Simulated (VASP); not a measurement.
# NiO (rocksalt type) (Fm-3m) in VASP: further runs

NiO (rocksalt type) is run at these levels: PBE, LDA, PBEsol; tasks: single point, relaxation of cell and atoms.

Everything below comes from runs of VASP 6.6.1. Logs are shortened: lines on timing, memory, paths and dates and some standing lists are left out, and cuts for length are marked.

### Step 1. The cell of the first run

The structure is cubic, space group Fm-3m (No. 225). Conventional cell: a = 4.217 Å, b = 4.217 Å, c = 4.217 Å, α = 90.00°, β = 90.00°, γ = 90.00°. Ni (site symmetry m-3m) has 6 O at 2.11 Å within 2.8 Å. Within 2.8 Å of O (site symmetry m-3m) lie 6 Ni at 2.11 Å.

### Step 2. Single point, PBE, collinear spin, ferromagnetic start

Contents of INCAR:

```
SYSTEM = NiO
PREC = Accurate ; ENCUT = 520
EDIFF = 1E-7 ; ISMEAR = -1
SIGMA = 0.03 ; LREAL = .FALSE.
LASPH = .TRUE. ; NELM = 150
ALGO = Normal ; ISIF = 2
LWAVE = .FALSE. ; LCHARG = .FALSE.
ISPIN = 2 ; MAGMOM = 1.5 0
LORBIT = 11 ; LMAXMIX = 4
GGA = PE ; NBANDS = 19
```

Contents of KPOINTS:

```
regular mesh
0
G
  16 16 16
  0 0 0
```

Contents of POSCAR:

```
NiO
1.0
    0.0000000000      2.1084809203      2.1084809203
    2.1084809203      0.0000000000      2.1084809203
    2.1084809203      2.1084809203      0.0000000000
Ni O
1 1
Direct
    0.0000000000      0.0000000000      0.0000000000
    0.5000000000      0.5000000000      0.5000000000
```

Potentials or basis: VASP PAW PBE potentials, release 64 (Ni, O).

The run is started by

```sh
cat potpaw_PBE.64/Ni/POTCAR potpaw_PBE.64/O/POTCAR > POTCAR
mpirun -np 1 vasp_std > vasp.out
```

OUTCAR:

```text
SYSTEM = NiO
   PREC = Accurate
   ENCUT = 520
   EDIFF = 1E-7
   ISMEAR = -1
   LREAL = .FALSE.
   LASPH = .TRUE.
   NELM = 150
   ISIF = 2
   ISPIN = 2
   LORBIT = 11
   GGA = PE

 ion  position               nearest neighbor table
   1  0.000  0.000  0.000-   2 2.11   2 2.11   2 2.11   2 2.11   2 2.11   2 2.11
   2  0.500  0.500  0.500-   1 2.11   1 2.11   1 2.11   1 2.11   1 2.11   1 2.11

  LATTYP: Found a face centered cubic cell.
 ALAT       =     4.2169618406

  Lattice vectors:

 A1 = (   0.0000000000,   2.1084809203,   2.1084809203)
 A2 = (   2.1084809203,   0.0000000000,   2.1084809203)
 A3 = (   2.1084809203,   2.1084809203,   0.0000000000)

Analysis of symmetry for initial positions (statically):
=====================================================================
 Subroutine PRICEL returns:
 Original cell was already a primitive cell.

 Routine SETGRP: Setting up the symmetry group for a
 face centered cubic supercell.

 Subroutine GETGRP returns: Found 48 space group operations
 (whereof 48 operations were pure point group operations)
 out of a pool of 48 trial point group operations.

The static configuration has the point symmetry O_h .

Analysis of symmetry for dynamics (positions and initial velocities):
=====================================================================
 Subroutine PRICEL returns:
 Original cell was already a primitive cell.

 Routine SETGRP: Setting up the symmetry group for a
 face centered cubic supercell.

 Subroutine GETGRP returns: Found 48 space group operations
 (whereof 48 operations were pure point group operations)
 out of a pool of 48 trial point group operations.

The dynamic configuration has the point symmetry O_h .

Analysis of structural, dynamic, and magnetic symmetry:
=====================================================================
 Subroutine PRICEL returns:
 Original cell was already a primitive cell.

 Routine SETGRP: Setting up the symmetry group for a
 face centered cubic supercell.

 Subroutine GETGRP returns: Found 48 space group operations
 (whereof 48 operations were pure point group operations)
 out of a pool of 48 trial point group operations.

The overall configuration has the point symmetry O_h .

 Subroutine INISYM returns: Found 48 space group operations
 (whereof 48 operations are pure point group operations),
 and found     1 'primitive' translations

----------------------------------------------------------------------------------------

                                     Primitive cell

  volume of cell :      18.7473

  direct lattice vectors                    reciprocal lattice vectors
     0.000000000  2.108480920  2.108480920    -0.237137550  0.237137550  0.237137550
     2.108480920  0.000000000  2.108480920     0.237137550 -0.237137550  0.237137550
     2.108480920  2.108480920  0.000000000     0.237137550  0.237137550 -0.237137550

  length of vectors
     2.981842313  2.981842313  2.981842313     0.410734285  0.410734285  0.410734285

  position of ions in fractional coordinates (direct lattice)
     0.000000000  0.000000000  0.000000000
     0.500000000  0.500000000  0.500000000

  ion indices of the primitive-cell ions
   primitive index   ion index
                 1           1
                 2           2

----------------------------------------------------------------------------------------

 KPOINTS: regular mesh

Automatic generation of k-mesh.
 Grid dimensions read from file:
 generate k-points for:   16   16   16

 Generating k-lattice:

  Cartesian coordinates                     Fractional coordinates (reciprocal lattice)
    -0.014821097  0.014821097  0.014821097     0.062500000  0.000000000  0.000000000
     0.014821097 -0.014821097  0.014821097     0.000000000  0.062500000  0.000000000
     0.014821097  0.014821097 -0.014821097     0.000000000  0.000000000  0.062500000

  Length of vectors
     0.025670893  0.025670893  0.025670893

  Shift w.r.t. Gamma in fractional coordinates (k-lattice)
     0.000000000  0.000000000  0.000000000

 Subroutine IBZKPT returns following result:
 ===========================================

 Found    145 irreducible k-points:

 Following reciprocal coordinates:
            Coordinates               Weight
  0.000000  0.000000  0.000000      1.000000
  0.062500  0.000000  0.000000      8.000000
  0.125000  0.000000  0.000000      8.000000
  0.187500  0.000000  0.000000      8.000000
  0.250000  0.000000  0.000000      8.000000
  0.312500  0.000000  0.000000      8.000000
[... 16 lines left out ...]
 -0.125000  0.062500  0.000000     24.000000
 -0.062500  0.062500  0.000000     12.000000
 [... further k-points ...]
   k-points           NKPTS =    145   k-points in BZ     NKDIM =    145   number of bands    NBANDS=     19
   number of dos      NEDOS =    301   number of ions     NIONS =      2
   total plane-waves  NPLWV =  13824
   dimension x,y,z NGX =    24 NGY =   24 NGZ =   24
   dimension x,y,z NGXF=    48 NGYF=   48 NGZF=   48
   ions per type =               1   1
   NGX,Y,Z   is equivalent  to a cutoff of  13.38, 13.38, 13.38 a.u.
   NGXF,Y,Z  is equivalent  to a cutoff of  26.76, 26.76, 26.76 a.u.
 SYSTEM =  NiO
   PREC   = accura    normal or accurate (medium, high low for compatibility)
   ISTART =      0    job   : 0-new  1-cont  2-samecut
   ICHARG =      2    charge: 1-file 2-atom 10-const
   ISPIN  =      2    spin polarized calculation?
   LNONCOLLINEAR =      F non collinear calculations
   LSORBIT =      F    spin-orbit coupling
   LASPH  =      T    aspherical Exc in radial PAW
   ENCUT  =  520.0 eV  38.22 Ry    6.18 a.u.   5.54  5.54  5.54*2*pi/ulx,y,z
   NELM   =    150;   NELMIN=  2; NELMDL= -5     # of ELM steps
   EDIFF  = 0.1E-06   stopping-criterion for ELM
   LREAL  =      F    real-space projection
   EDIFFG = 0.1E-05   stopping-criterion for IOM
   NSW    =      0    number of steps for IOM
   IBRION =     -1    ionic relax: 0-MD 1-quasi-New 2-CG
   NFREE  =      0    steps in history (QN), initial steepest desc. (CG)
   ISIF   =      2    stress and relaxation
   ISYM   =      2    0-nonsym 1-usesym 2-fastsym
   POTIM  = 0.5000    time-step for ionic-motion
   TEBEG  =    0.0;   TEEND  =   0.0 temperature during run
   PSTRESS=    0.0 pullay stress
   NELECT =      16.0000    total number of electrons
   NUPDOWN=      -1.0000    fix difference up-down
   EMIN   =  10.00;   EMAX   =-10.00  energy-range for DOS
   EFERMI =   0.00;   METHOD = LEGACY
   ISMEAR =    -1;   SIGMA  =   0.03  broadening in eV -4-tet -1-fermi 0-gaus
   EFERMI_NEDOS =   21; number of points for ismear=-14 and -15
   IALGO  =     38    algorithm
   IMIX   =      4    mixing-type and parameters
     AMIX     =   0.40;   BMIX     =  1.00
     AMIX_MAG =   1.60;   BMIX_MAG =  1.00
  volume/ion in A,a.u.               =       9.37        63.26
  Fermi-wavevector in a.u.,A,eV,Ry     =   1.552870  2.934499 32.809168  2.411406
  Thomas-Fermi vector in A             =   2.657183
   LORBIT       =     11    0 simple, 1 ext, 2 COOP (PROOUT), +10 PAW based schemes
   GGA     = PE    functional components
   LHFCALC =     F    Hartree Fock is set to
   AEXX    =    0.0000 exact exchange contribution
   IVDW    =     0    specifies the selected vdW correction
   LEPSILON=     F    determine dielectric tensor
   LRPA    =     F    only Hartree local field effects (RPA)
 spin polarized calculation
  energy-cutoff  :      520.00
  volume of cell :       18.75
 maximum number of plane-waves:       531
 NGX is ok and might be reduce to    24
   NGX = 11   NGY = 11   NGZ = 11

 number of electron      16.0000014 magnetization       1.7787549

 Free energy of the ion-electron system (eV)
  ---------------------------------------------------
  ext. energy  EPLUGINS =         0.00000000
  ---------------------------------------------------
  free energy    TOTEN  =       -11.48070484 eV

  energy without entropy =      -11.47719679  energy(sigma->0) =      -11.47895082

 E-fermi :   7.4735     XC(G=0): -12.5108

 val. band max:        7.4714044153   @ k =   0.4375   0.1250   0.0625
 cond. band min:       7.4750757690   @ k =  -0.3750   0.1875   0.0000
 fundamental gap:      0.0036713537
 Fermi energy:         7.4735143387

 spin component 1

 k-point     1 :       0.0000    0.0000    0.0000
  band No.  band energies     occupation
      1     -12.6142      1.00000
      2       4.3626      1.00000
      3       4.3627      1.00000
      4       4.6081      1.00000
      5       4.6081      1.00000
      6       4.6081      1.00000
[... 11 lines left out ...]
     18      33.0361      0.00000
     19      33.0361      0.00000
[... 485 lines left out ...]
 k-point    24 :      -0.0625    0.0625    0.0000
  band No.  band energies     occupation
      1     -12.5029      1.00000
      2       3.4441      1.00000
      3       3.4669      1.00000
      4       4.1186      1.00000
      5       4.6380      1.00000
      6       4.9200      1.00000
[... 11 lines left out ...]
     18      33.9127      0.00000
     19      35.0364      0.00000

 [... further k-points ...]

 spin component 2

 k-point     1 :       0.0000    0.0000    0.0000
  band No.  band energies     occupation
      1     -12.1655      1.00000
      2       5.1243      1.00000
      3       5.1243      1.00000
      4       5.1243      1.00000
      5       5.7000      1.00000
      6       5.7003      1.00000
[... 11 lines left out ...]
     18      33.6357      0.00000
     19      33.6359      0.00000
[... 485 lines left out ...]
 k-point    24 :      -0.0625    0.0625    0.0000
  band No.  band energies     occupation
      1     -12.0507      1.00000
      2       4.1537      1.00000
      3       4.6340      1.00000
      4       4.6995      1.00000
      5       5.7458      1.00000
      6       5.9617      1.00000
[... 11 lines left out ...]
     18      34.4941      0.00000
     19      35.6302      0.00000

 [... further k-points ...]

------------------------ aborting loop because EDIFF is reached ----------------------------------------

  FORCE on cell =-STRESS in cart. coord.  units (eV):
  Direction    XX          YY          ZZ          XY          YZ          ZX
  --------------------------------------------------------------------------------------
  -------------------------------------------------------------------------------------
  Total       -0.0496591     -0.0496591     -0.0496591      0.0000000      0.0000000     -0.0000000
  in kB       -4.2439506     -4.2439506     -4.2439506      0.0000000      0.0000000     -0.0000000
  external PRESSURE =      -4.2439506 kB  Pullay stress =       0.0000000 kB

 VOLUME and BASIS-vectors are now :
 -----------------------------------------------------------------------------
  energy-cutoff  :      520.00
  volume of cell :       18.75
      direct lattice vectors                 reciprocal lattice vectors
     0.000000000  2.108480920  2.108480920    -0.237137550  0.237137550  0.237137550
     2.108480920  0.000000000  2.108480920     0.237137550 -0.237137550  0.237137550
     2.108480920  2.108480920  0.000000000     0.237137550  0.237137550 -0.237137550

 POSITION                                       TOTAL-FORCE (eV/Angst)
 -----------------------------------------------------------------------------------
      0.00000      0.00000      0.00000         0.000000      0.000000      0.000000
      2.10848      2.10848      2.10848        -0.000000     -0.000000     -0.000000
 -----------------------------------------------------------------------------------
    total drift:                                0.000000     -0.000000     -0.000000

  FREE ENERGIE OF THE ION-ELECTRON SYSTEM (eV)
  ---------------------------------------------------
  free  energy   TOTEN  =       -11.4807048408 eV

  energy  without entropy=      -11.4771967910  energy(sigma->0) =      -11.47895082

 total charge

# of ion       s       p       d       tot
------------------------------------------
    1        0.323   0.383   8.227   8.933
    2        1.556   3.409   0.000   4.966
--------------------------------------------------
tot          1.879   3.793   8.227  13.899

 magnetization (x)

# of ion       s       p       d       tot
------------------------------------------
    1        0.011   0.015   1.434   1.460
    2        0.027   0.246   0.000   0.274
--------------------------------------------------
tot          0.039   0.261   1.434   1.734
```

Wall time 81 s (1 thread of Intel Xeon Platinum 8375C at 2.90GHz (Ice Lake), shared host); peak memory 0.21 GiB.

What came out:

```
Free energy                                           : -11.4807 eV
Pressure                                              : -0.4 GPa
Net moment                                            : 1.78 μB per cell
Site moments                                          : Ni +1.46; O +0.27 μB
Valence electrons inside the program's atomic spheres : Ni 8.93; O 4.97
```

Caveat: a cell with one magnetic atom can't hold antiferromagnetic order, which such compounds often take; semilocal functionals often make such compounds metallic where correlation or magnetic order opens a gap, which also shifts bond lengths. With open d or f shells a metallic result of PBE can be an artefact of self-interaction; +U or a hybrid may open a gap.

### Step 3. Single point, LDA, collinear spin, ferromagnetic start

Contents of INCAR:

```
PREC = Accurate
ENCUT = 520
EDIFF = 1E-6
ISMEAR = -1
SIGMA = 0.03
LREAL = False
LASPH = True
NELM = 150
ALGO = Normal
ISIF = 2
LWAVE = False
LCHARG = False
ISPIN = 2
MAGMOM = 1.5 0
LORBIT = 11
LMAXMIX = 4
GGA = CA
NBANDS = 19
```

Contents of KPOINTS:

```
regular mesh
0
Gamma
  16 16 16
```

POSCAR is that of step 2.

Potentials or basis: VASP PAW LDA potentials, release 64 (Ni, O).

The run is started by

```sh
cat potpaw_LDA.64/Ni/POTCAR potpaw_LDA.64/O/POTCAR > POTCAR
mpirun -np 1 vasp_std > vasp.out
```

Wall time 95 s (1 thread of Intel Xeon Platinum 8375C at 2.90GHz (Ice Lake), shared host); peak memory 0.19 GiB.

Results (log left out):

```yaml
Free_energy: -13.2072 eV
Pressure: -24.6 GPa
Net_moment: 0.14 μB per cell
Site_moments: Ni +0.12; O +0.02 μB
Valence_electrons_inside_the_program's_atomic_spheres: Ni 9.03; O 4.88
```

Levels at points of the mesh, in eV from the Fermi level:
Spin up:
```csv
k point,band 4,band 5,band 6,band 7,band 8,band 9,band 10,band 11,band 12,band 13
"(0.00, 0.00, 0.00)",-2.95,-1.73,-1.73,-1.73,-1.60,-1.60,1.56,17.70,18.83,18.83
"(0.50, 0.00, 0.00)",-5.24,-0.94,-0.94,-0.58,1.18,1.18,5.59,9.71,13.88,13.88
"(0.50, 0.50, 0.00)",-4.20,-2.66,-1.23,-0.73,-0.68,-0.68,6.15,10.29,12.35,16.24
```
Spin down:
```
           k point  band 5  band 6  band 7  band 8  band 9  band 10  band 11  band 12
(0.00, 0.00, 0.00)   -1.65   -1.65   -1.65   -1.45   -1.45     1.59    17.71    18.86
(0.50, 0.00, 0.00)   -0.86   -0.86   -0.50    1.30    1.30     5.61     9.75    13.91
(0.50, 0.50, 0.00)   -2.59   -1.07   -0.59   -0.59   -0.57     6.18    10.31    12.38
```

Caveat: the cell stands under tension; semilocal functionals often make such compounds metallic where correlation or magnetic order opens a gap, which also shifts bond lengths. With open d or f shells a metallic result of LDA can be an artefact of self-interaction; +U or a hybrid may open a gap.

### Step 4. Single point, PBEsol, collinear spin, ferromagnetic start

Contents of INCAR:

```
ALGO = Normal
EDIFF = 1E-6
ENCUT = 520
GGA = PS
ISIF = 2
ISMEAR = -1
ISPIN = 2
LASPH = True
LCHARG = False
LMAXMIX = 4
LORBIT = 11
LREAL = False
LWAVE = False
MAGMOM = 1.5 0
NBANDS = 19
NELM = 150
PREC = Accurate
SIGMA = 0.03
```

Contents of KPOINTS:

```
k-points
0
Gamma
  16 16 16
```

POSCAR is that of step 3.

Potentials or basis: VASP PAW PBE potentials, release 64 (Ni, O).

The run is started by

```sh
cat potpaw_PBE.64/Ni/POTCAR potpaw_PBE.64/O/POTCAR > POTCAR
mpirun -np 1 vasp_std > vasp.out
```

Wall time 71 s (1 thread of Intel Xeon Platinum 8375C at 2.90GHz (Ice Lake), shared host); peak memory 0.21 GiB.

Results (log left out):

```
Free energy                                           : -12.3452 eV
Pressure                                              : -12.0 GPa
Net moment                                            : 1.55 μB per cell
Site moments                                          : Ni +1.28; O +0.23 μB
Valence electrons inside the program's atomic spheres : Ni 8.96; O 4.92
```

Levels at points of the mesh, in eV from the Fermi level:
Spin up:
```csv
k point,band 6,band 7,band 8,band 9,band 10,band 11,band 12,band 13
"(0.00, 0.00, 0.00)",-2.80,-2.42,-2.42,-2.42,1.32,17.55,18.60,18.60
"(0.50, 0.00, 0.00)",-1.74,-1.25,0.39,0.39,5.41,9.62,13.72,13.72
"(0.50, 0.50, 0.00)",-2.47,-1.97,-1.44,-1.44,5.90,10.25,12.01,16.16
```
Spin down:
```
           k point  band 5  band 6  band 7  band 8  band 9  band 10
(0.00, 0.00, 0.00)   -1.63   -1.63   -1.63   -0.74   -0.74     1.62
(0.50, 0.00, 0.00)   -0.78   -0.78   -0.43    1.99    1.99     5.57
(0.50, 0.50, 0.00)   -2.59   -0.56   -0.56   -0.33    0.16     6.30
```

Caveat: the cell stands under tension; the PAW data sets were made with another functional, which shifts forces and pressure a little; a cell with one magnetic atom can't hold antiferromagnetic order, which such compounds often take; semilocal functionals often make such compounds metallic where correlation or magnetic order opens a gap, which also shifts bond lengths. With open d or f shells a metallic result of PBEsol can be an artefact of self-interaction; +U or a hybrid may open a gap.

### Step 5. Single point, PBE, collinear spin, ferromagnetic start

Contents of INCAR:

```
  PREC = Accurate
  ENCUT = 520
  EDIFF = 1E-7
  ISMEAR = -1
  SIGMA = 0.03
  LREAL = False
  LASPH = True
  NELM = 150
  ALGO = Normal
  ISIF = 2
  LWAVE = False
  LCHARG = False
  ISPIN = 2
  MAGMOM = 1.5 0
  LORBIT = 11
  LMAXMIX = 4
  GGA = PE
  NBANDS = 19
```

Contents of KPOINTS:

```
regular mesh
0
Gamma
  16 16 16
```

POSCAR is that of step 4.

The run is started by

```sh
cat potpaw_PBE.64/Ni/POTCAR potpaw_PBE.64/O/POTCAR > POTCAR
mpirun -np 1 vasp_std > vasp.out
```

Wall time 80 s (1 thread of Intel Xeon Platinum 8375C at 2.90GHz (Ice Lake), shared host); peak memory 0.21 GiB.

Results (log left out):

```
Free energy                                           : -11.4807 eV
Pressure                                              : -0.4 GPa
Net moment                                            : 1.78 μB per cell
Site moments                                          : Ni +1.46; O +0.27 μB
Valence electrons inside the program's atomic spheres : Ni 8.93; O 4.97
```

Levels at points of the mesh, in eV from the Fermi level:
Spin up:
```
           k point  band 7  band 8  band 9  band 10  band 11  band 12
(0.00, 0.00, 0.00)   -2.60   -2.60   -2.60     1.39    17.77    18.71
(0.50, 0.00, 0.00)   -1.43    0.23    0.23     5.55     9.70    13.83
(0.50, 0.50, 0.00)   -2.29   -1.65   -1.65     5.95    10.39    12.11
```
Spin down:
| k point | band 3 | band 4 | band 5 | band 6 | band 7 | band 8 | band 9 | band 10 | band 11 | band 12 |
| --- | --- | --- | --- | --- | --- | --- | --- | --- | --- | --- |
| (0.00, 0.00, 0.00) | -2.35 | -2.35 | -1.77 | -1.77 | -1.77 | -0.53 | -0.53 | 1.74 | 17.71 | 18.92 |
| (0.50, 0.00, 0.00) | -4.59 | -4.59 | -0.93 | -0.93 | -0.57 | 2.17 | 2.18 | 5.72 | 10.22 | 14.12 |
| (0.50, 0.50, 0.00) | -3.66 | -3.66 | -2.69 | -0.75 | -0.75 | -0.13 | 0.35 | 6.41 | 10.75 | 12.37 |

Caveat: a cell with one magnetic atom can't hold antiferromagnetic order, which such compounds often take; semilocal functionals often make such compounds metallic where correlation or magnetic order opens a gap, which also shifts bond lengths. With open d or f shells a metallic result of PBE can be an artefact of self-interaction; +U or a hybrid may open a gap.

[end of part 1 of 2]
